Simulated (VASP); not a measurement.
# Si8H3F in VASP: a series of runs

Si8H3F is run at these levels: LDA; tasks: single point.

All numbers are computed with VASP 6.6.1; they aren't measurements. Logs are shortened: lines on timing, memory, paths and dates and some standing lists are left out, and cuts for length are marked.

**1. The cell of the first run**

The cell holds a slab with vacuum, 24 atoms: a = 7.679 Å, b = 7.679 Å, c = 19.869 Å, α = 90.00°, β = 90.00°, γ = 60.00°.

**2. Single point, LDA**

Input file INCAR:

```
ALGO     = Normal         # electronic algorithm
EDIFF    = 1E-6           # SCF threshold, eV
ENCUT    = 1010           # plane-wave cutoff, eV
GGA_COMPAT= F            
ISIF     = 2              # what is computed and relaxed
ISMEAR   = -1             # smearing method
LASPH    = T              # aspherical terms in the spheres
LCHARG   = F              # write CHGCAR
LREAL    = Auto         
LWAVE    = F              # write WAVECAR
NBANDS   = 60             # bands
NELM     = 120            # most SCF steps
NELMDL   = -8           
PREC     = Accurate       # precision mode
SIGMA    = 0.05           # smearing width, eV
```

Input file KPOINTS:

```
k-points
0
Gamma
  2 2 1
```

Input file POSCAR:

```
Si8H3F
1.0
    7.6791800000      0.0000000000      0.0000000000
    3.8395900000      6.6503650000      0.0000000000
    0.0000000000      0.0000000000     19.8687650000
H Si F
6 16 2
Direct
    0.1666668792      0.1666675438      0.0503302545
    0.6666681814      0.1666675438      0.0503302545
    0.1666662146      0.6666701752      0.0503302545
    0.6666675168      0.6666701752      0.0503302545
   -0.0006679309      0.5017017863      0.3962752592
    0.4984055547      0.5023333306      0.3963306225
    0.1666668792      0.1666675438      0.1258256364
    0.6666681814      0.1666675438      0.1258256364
    0.1666662146      0.6666701752      0.1258256364
    0.6666675168      0.6666701752      0.1258256364
   -0.1661938856      0.3323877712      0.1646554278
    0.3337247144      0.3325531757      0.1646755599
   -0.1672843208      0.8348564327      0.1643735783
    0.3324229741      0.8348714695      0.1643735783
   -0.1663968820      0.3327937640      0.2845320280
    0.3337096776      0.3325832492      0.2844514996
   -0.1672379862      0.8341647413      0.2858204826
    0.3330758494      0.8341647413      0.2858406147
    0.0003478602     -0.0007217649      0.3182935628
    0.5003396295     -0.0006766546      0.3183237609
    0.0002373694      0.4996567858      0.3214241046
    0.5000748865      0.4996718225      0.3214442367
   -0.0229148576      0.0318178025      0.5202940394
    0.1427557054     -0.1938089112      0.5233943831
```

Potentials or basis: VASP PAW LDA potentials, release 64 (H_h, Si, F_h).

Started as:

```sh
$ cat potpaw_LDA.64/H_h/POTCAR potpaw_LDA.64/Si/POTCAR potpaw_LDA.64/F_h/POTCAR > POTCAR
$ mpirun -np 1 vasp_std > vasp.out
```

OUTCAR:

```text
EDIFF = 1E-6
   ENCUT = 1010
   ISIF = 2
   ISMEAR = -1
   LASPH = T
   LREAL = Auto
   NELM = 120
   NELMDL = -8
   PREC = Accurate

 ion  position               nearest neighbor table
   1  0.167  0.167  0.050-   7 1.50
   2  0.667  0.167  0.050-   8 1.50
   3  0.167  0.667  0.050-   9 1.50
   4  0.667  0.667  0.050-  10 1.50
   5  0.999  0.502  0.396-  21 1.49
   6  0.498  0.502  0.396-  22 1.49
   7  0.167  0.167  0.126-   1 1.50  14 2.34  11 2.34  12 2.34
   8  0.667  0.167  0.126-   2 1.50  13 2.34  11 2.34  12 2.34
   9  0.167  0.667  0.126-   3 1.50  13 2.35  14 2.35  12 2.35
  10  0.667  0.667  0.126-   4 1.50  13 2.35  14 2.35  11 2.35
  11  0.834  0.332  0.165-   8 2.34   7 2.34  10 2.35  15 2.38
  12  0.334  0.333  0.165-   8 2.34   7 2.34   9 2.35  16 2.38
  13  0.833  0.835  0.164-   8 2.34   9 2.35  10 2.35  17 2.41
  14  0.332  0.835  0.164-   7 2.34   9 2.35  10 2.35  18 2.41
  15  0.834  0.333  0.285-  19 2.32  21 2.34  22 2.34  11 2.38
  16  0.334  0.333  0.284-  20 2.32  21 2.34  22 2.34  12 2.38
  17  0.833  0.834  0.286-  20 2.30  19 2.30  21 2.33  13 2.41
  18  0.333  0.834  0.286-  20 2.30  19 2.30  22 2.33  14 2.41
  19  0.000  0.999  0.318-  17 2.30  18 2.30  15 2.32
  20  0.500  0.999  0.318-  18 2.30  17 2.30  16 2.32
  21  0.000  0.500  0.321-   5 1.49  17 2.33  15 2.34  16 2.34
  22  0.500  0.500  0.321-   6 1.49  18 2.33  15 2.34  16 2.34
  23  0.977  0.032  0.520-
  24  0.143  0.806  0.523-

  LATTYP: Found a hexagonal cell.
 ALAT       =     7.6791800344
 C/A-ratio  =     2.5873550185

  Lattice vectors:

 A1 = (  -3.8395900000,  -6.6503650000,   0.0000000000)
 A2 = (   7.6791800000,   0.0000000000,   0.0000000000)
 A3 = (   0.0000000000,   0.0000000000,  19.8687650000)

Analysis of symmetry for initial positions (statically):
=====================================================================
 Subroutine PRICEL returns:
 Original cell was already a primitive cell.

 Routine SETGRP: Setting up the symmetry group for a
 hexagonal supercell.

 Subroutine GETGRP returns: Found  1 space group operations
 (whereof  1 operations were pure point group operations)
 out of a pool of 24 trial point group operations.

The static configuration has the point symmetry C_1 .

Analysis of symmetry for dynamics (positions and initial velocities):
=====================================================================
 Subroutine PRICEL returns:
 Original cell was already a primitive cell.

 Routine SETGRP: Setting up the symmetry group for a
 hexagonal supercell.

 Subroutine GETGRP returns: Found  1 space group operations
 (whereof  1 operations were pure point group operations)
 out of a pool of 24 trial point group operations.

The dynamic configuration has the point symmetry C_1 .

 Subroutine INISYM returns: Found  1 space group operations
 (whereof  1 operations are pure point group operations),
 and found     1 'primitive' translations

----------------------------------------------------------------------------------------

                                     Primitive cell

  volume of cell :    1014.6849

  direct lattice vectors                    reciprocal lattice vectors
     7.679180000  0.000000000  0.000000000     0.130222237 -0.075183843  0.000000000
     3.839590000  6.650365000  0.000000000     0.000000000  0.150367687  0.000000000
     0.000000000  0.000000000 19.868765000     0.000000000  0.000000000  0.050330255

  length of vectors
     7.679180000  7.679180034 19.868765000     0.150367687  0.150367687  0.050330255

  position of ions in fractional coordinates (direct lattice)
     0.166666879  0.166667544  0.050330254
     0.666668181  0.166667544  0.050330254
     0.166666215  0.666670175  0.050330254
     0.666667517  0.666670175  0.050330254
     0.999332069  0.501701786  0.396275259
     0.498405555  0.502333331  0.396330623
[... 16 lines left out ...]
     0.977085142  0.031817803  0.520294039
     0.142755705  0.806191089  0.523394383

  ion indices of the primitive-cell ions
   primitive index   ion index
                 1           1
                 2           2
                 3           3
                 4           4
                 5           5
                 6           6
[... 16 lines left out ...]
                23          23
                24          24

----------------------------------------------------------------------------------------

 KPOINTS: k-points

Automatic generation of k-mesh.
 Grid dimensions read from file:
 generate k-points for:    2    2    1

 Generating k-lattice:

  Cartesian coordinates                     Fractional coordinates (reciprocal lattice)
     0.065111119 -0.037591922  0.000000000     0.500000000  0.000000000  0.000000000
     0.000000000  0.075183843  0.000000000     0.000000000  0.500000000  0.000000000
     0.000000000  0.000000000  0.050330255     0.000000000  0.000000000  1.000000000

  Length of vectors
     0.075183844  0.075183843  0.050330255

  Shift w.r.t. Gamma in fractional coordinates (k-lattice)
     0.000000000  0.000000000  0.000000000

 Subroutine IBZKPT returns following result:
 ===========================================

 Found      4 irreducible k-points:

 Following reciprocal coordinates:
            Coordinates               Weight
  0.000000  0.000000  0.000000      1.000000
  0.500000  0.000000  0.000000      1.000000
  0.500000  0.500000  0.000000      1.000000
  0.000000  0.500000  0.000000      1.000000
   k-points           NKPTS =      4   k-points in BZ     NKDIM =      4   number of bands    NBANDS=     60
   number of dos      NEDOS =    301   number of ions     NIONS =     24
   total plane-waves  NPLWV = ******
   dimension x,y,z NGX =    80 NGY =   80 NGZ =  210
   dimension x,y,z NGXF=   160 NGYF=  160 NGZF=  420
   ions per type =               6  16   2
   NGX,Y,Z   is equivalent  to a cutoff of  17.32, 17.32, 17.57 a.u.
   NGXF,Y,Z  is equivalent  to a cutoff of  34.64, 34.64, 35.14 a.u.
 SYSTEM =  unknown system
   PREC   = accura    normal or accurate (medium, high low for compatibility)
   ISTART =      0    job   : 0-new  1-cont  2-samecut
   ICHARG =      2    charge: 1-file 2-atom 10-const
   ISPIN  =      1    spin polarized calculation?
   LNONCOLLINEAR =      F non collinear calculations
   LSORBIT =      F    spin-orbit coupling
   LASPH  =      T    aspherical Exc in radial PAW
   ENCUT  = 1010.0 eV  74.23 Ry    8.62 a.u.  19.90 19.90 51.49*2*pi/ulx,y,z
   NELM   =    120;   NELMIN=  2; NELMDL= -8     # of ELM steps
   EDIFF  = 0.1E-05   stopping-criterion for ELM
   LREAL  =      T    real-space projection
   EDIFFG = 0.1E-04   stopping-criterion for IOM
   NSW    =      0    number of steps for IOM
   IBRION =     -1    ionic relax: 0-MD 1-quasi-New 2-CG
   NFREE  =      0    steps in history (QN), initial steepest desc. (CG)
   ISIF   =      2    stress and relaxation
   ISYM   =      2    0-nonsym 1-usesym 2-fastsym
   POTIM  = 0.5000    time-step for ionic-motion
   TEBEG  =    0.0;   TEEND  =   0.0 temperature during run
   PSTRESS=    0.0 pullay stress
   NELECT =      84.0000    total number of electrons
   NUPDOWN=      -1.0000    fix difference up-down
   EMIN   =  10.00;   EMAX   =-10.00  energy-range for DOS
   EFERMI =   0.00;   METHOD = LEGACY
   ISMEAR =    -1;   SIGMA  =   0.05  broadening in eV -4-tet -1-fermi 0-gaus
   EFERMI_NEDOS =   21; number of points for ismear=-14 and -15
   IALGO  =     38    algorithm
   IMIX   =      4    mixing-type and parameters
     AMIX     =   0.40;   BMIX     =  1.00
     AMIX_MAG =   1.60;   BMIX_MAG =  1.00
  volume/ion in A,a.u.               =      42.28       285.31
  Fermi-wavevector in a.u.,A,eV,Ry     =   0.713495  1.348310  6.926385  0.509075
  Thomas-Fermi vector in A             =   1.801148
   LORBIT       =      0    0 simple, 1 ext, 2 COOP (PROOUT), +10 PAW based schemes
   GGA     = CA    functional components
   LHFCALC =     F    Hartree Fock is set to
   AEXX    =    0.0000 exact exchange contribution
   IVDW    =     0    specifies the selected vdW correction
   LEPSILON=     F    determine dielectric tensor
   LRPA    =     F    only Hartree local field effects (RPA)
 non-spin polarized calculation
  energy-cutoff  :     1010.00
  volume of cell :     1014.68
 maximum number of plane-waves:     73954
 NGX is ok and might be reduce to    80

 number of electron      83.9999999 magnetization

 Free energy of the ion-electron system (eV)
  ---------------------------------------------------
  ext. energy  EPLUGINS =         0.00000000
  ---------------------------------------------------
  free energy    TOTEN  =      -115.49873513 eV

  energy without entropy =     -115.36056412  energy(sigma->0) =     -115.42964963

 E-fermi :  -1.8147     XC(G=0):  -4.3272

 val. band max:       -1.8761460088   @ k =   0.0000   0.5000   0.0000
 cond. band min:      -1.7945181000   @ k =   0.0000   0.0000   0.0000
 fundamental gap:      0.0816279088
 Fermi energy:        -1.8147498918

 k-point     1 :       0.0000    0.0000    0.0000
  band No.  band energies     occupation
      1     -26.0997      2.00000
      2     -22.0196      2.00000
      3     -13.4003      2.00000
      4     -12.3056      2.00000
      5     -11.2223      2.00000
      6     -11.1882      2.00000
[... 46 lines left out ...]
     53       0.2078      0.00000
     54       0.5126      0.00000

 k-point     2 :       0.5000    0.0000    0.0000
  band No.  band energies     occupation
      1     -26.0997      2.00000
      2     -22.0196      2.00000
      3     -12.6922      2.00000
      4     -12.6858      2.00000
      5     -11.6182      2.00000
      6     -11.6127      2.00000
[... 46 lines left out ...]
     53       1.7395      0.00000
     54       1.7440      0.00000

 k-point     3 :       0.5000    0.5000    0.0000
  band No.  band energies     occupation
      1     -26.0997      2.00000
      2     -22.0196      2.00000
      3     -12.6917      2.00000
      4     -12.6863      2.00000
      5     -11.6175      2.00000
      6     -11.6134      2.00000
[... 46 lines left out ...]
     53       1.7401      0.00000
     54       1.7439      0.00000

 k-point     4 :       0.0000    0.5000    0.0000
  band No.  band energies     occupation
      1     -26.0997      2.00000
      2     -22.0196      2.00000
      3     -12.6984      2.00000
      4     -12.6804      2.00000
      5     -11.6413      2.00000
      6     -11.5789      2.00000
[... 46 lines left out ...]
     53       1.5953      0.00000
     54       1.7793      0.00000
 [bands above 54 left out]

------------------------ aborting loop because EDIFF is reached ----------------------------------------

  FORCE on cell =-STRESS in cart. coord.  units (eV):
  Direction    XX          YY          ZZ          XY          YZ          ZX
  --------------------------------------------------------------------------------------
  -------------------------------------------------------------------------------------
  Total       -0.0227451     -0.9227824     -5.2765701      0.2057777     -0.5080517      0.0081039
  in kB       -0.0359142     -1.4570641     -8.3316514      0.3249210     -0.8022085      0.0127960
  external PRESSURE =      -3.2748766 kB  Pullay stress =       0.0000000 kB

 VOLUME and BASIS-vectors are now :
 -----------------------------------------------------------------------------
  energy-cutoff  :     1010.00
  volume of cell :     1014.68
      direct lattice vectors                 reciprocal lattice vectors
     7.679180000  0.000000000  0.000000000     0.130222237 -0.075183843  0.000000000
     3.839590000  6.650365000  0.000000000     0.000000000  0.150367687  0.000000000
     0.000000000  0.000000000 19.868765000     0.000000000  0.000000000  0.050330255

 POSITION                                       TOTAL-FORCE (eV/Angst)
 -----------------------------------------------------------------------------------
      1.91980      1.10840      1.00000        -0.001876     -0.011747     -0.053735
      5.75940      1.10840      1.00000         0.001532     -0.012057     -0.053716
      3.83960      4.43360      1.00000         0.000258      0.020488     -0.098436
      7.67920      4.43360      1.00000        -0.000559      0.019171     -0.096281
      9.60038      3.33650      7.87350         0.000082     -0.010889      0.240851
      5.75610      3.34070      7.87460        -0.000179     -0.011775      0.233965
[... 16 lines left out ...]
      7.62538      0.21160     10.33760         0.135457     -0.502635     -0.093085
      4.19169      5.36147     10.39920        -0.131768      0.493361     -0.085320
 -----------------------------------------------------------------------------------
    total drift:                                0.002548     -0.012350     -0.061243

  FREE ENERGIE OF THE ION-ELECTRON SYSTEM (eV)
  ---------------------------------------------------
  free  energy   TOTEN  =      -115.4987351270 eV

  energy  without entropy=     -115.3605641235  energy(sigma->0) =     -115.42964963
```

It took 29 min on 1 thread of Intel Xeon 6975P-C (Granite Rapids), shared host; peak memory 1.8 GiB.

What came out:

| Property | Result |
| --- | --- |
| Free energy | -115.4987 eV |
| Largest force | 0.529 eV/Å |
| Band gap on the k mesh | zero (bands 42 and 43 overlap by 0.02 eV) |

Forces on the atoms (eV/Å):
```
H   -0.002 -0.012 -0.054
H    0.002 -0.012 -0.054
H    0.000  0.020 -0.098
H   -0.001  0.019 -0.096
H    0.000 -0.011  0.241
H    0.000 -0.012  0.234
Si   0.007  0.071  0.382
Si  -0.007  0.071  0.382
Si   0.000 -0.028  0.380
Si   0.000 -0.020  0.413
Si  -0.001  0.020  0.100
Si   0.000  0.027  0.097
Si   0.009 -0.011  0.188
Si  -0.008 -0.008  0.190
Si  -0.003  0.088 -0.331
Si   0.000  0.074 -0.340
Si  -0.009 -0.120 -0.319
Si   0.007 -0.120 -0.319
Si   0.000  0.031 -0.319
Si   0.000  0.038 -0.298
Si   0.009 -0.051 -0.106
Si  -0.007 -0.046 -0.096
F    0.135 -0.503 -0.093
F   -0.132  0.493 -0.085
```

Caveat: the k points lie up to 0.47 Å⁻¹ apart; there is no dipole correction, which matters where the two faces differ.

[end of part 1 of 2]

The gap in the log of VASP goes by the Fermi energy; the results here count the filled bands.